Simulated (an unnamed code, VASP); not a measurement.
# BaF2: VASP beside the unnamed code

```
CELL_PARAMETERS angstrom
0.00000 3.10005 3.10005
3.10005 0.00000 3.10005
3.10005 3.10005 0.00000
ATOMIC_POSITIONS crystal
Ba 0.00000 0.00000 0.00000
F 0.25000 0.25000 0.25000
F 0.75000 0.75000 0.75000
```

Alike in both runs: task relaxation of cell and atoms; functional PBE; dispersion D4; k mesh 5 × 5 × 5; no spin polarisation.

```csv
,VASP,unnamed code
version,VASP 6.6.1,unnamed code
potentials or method,"VASP PAW PBE potentials, release 64 (Ba_sv, F_h), cutoff 1350 eV","plane waves, PAW"
occupations,"gaussian, width 0.01 eV",fixed
valence electrons in the cell,24,24
```

VASP gave:

| Property | Result |
| --- | --- |
| relaxed volume (Å³/atom) | 20.28 |
| relaxed length of the cell vector where the two differ most in proportion (Å) | 4.415 |

Estimate the unnamed code's values.

relaxed volume (Å³/atom): 19.97; relaxed length of the cell vector where the two differ most in proportion (Å): 4.392.

Neither program's run includes spin-orbit coupling.
